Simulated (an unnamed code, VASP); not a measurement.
**One calculation of SnGe2, two programs**

```xyz
3
Lattice="2.9132 0.0000 0.0000 0.0000 2.9132 0.0000 0.0000 0.0000 8.2809" Properties=species:S:1:pos:R:3 pbc="T T T"
Sn    1.4566    1.4566    0.0000
Ge    1.4566    1.4566    2.8477
Ge    1.4566    1.4566    5.4332
```

Change from the starting cell: species swapped into the CuI2 type (P4/mmm, No. 123).

Alike in both runs: functional PBE; k mesh 6 × 6 × 3; occupations gaussian, width 0.2 eV; no spin polarisation.

The unnamed code relaxed the structure, and its values are those at the end. VASP's run is a single point on that final structure, the one shown.

|  | VASP | unnamed code |
| --- | --- | --- |
| version | VASP 6.6.1 | unnamed code |
| potentials or method | VASP PAW PBE potentials, release 64 (Sn_d, Ge_d) | scalar-relativistic, plane waves, PAW |
| plane-wave cutoff (eV) | 500 | 420 |
| valence electrons in the cell | 42 | 42 |

VASP gave:

```
gap on the k mesh at the Fermi level (eV) : none
pressure (GPa)                            : -0.3
rms of the force components (eV/Å)        : 0.023
```

Question: Which values does the unnamed code return?

Answer: gap on the k mesh at the Fermi level (eV): none; pressure (GPa): -0.2; rms of the force components (eV/Å): 0.024.

A gap of «none» marks a metal or a gap that the smearing closes. With one functional, cell and mesh, what is left measures potentials, basis and numerics.

How long it took:

- unnamed code: 54 s of wall time on 1 thread of an Intel Xeon at 2.5 GHz (Skylake/Cascade Lake), started by `dft run input.yaml --threads 1 --pin off --max-ram 2560MiB --backend cpu --events-out ev --progress --plain --runs-dir out`.

Each time is that of a single run on a shared host, so it is rough. The unnamed code's time covers its whole relaxation, of 8 steps. The unnamed code was a development build. These times show the scale of the cost.
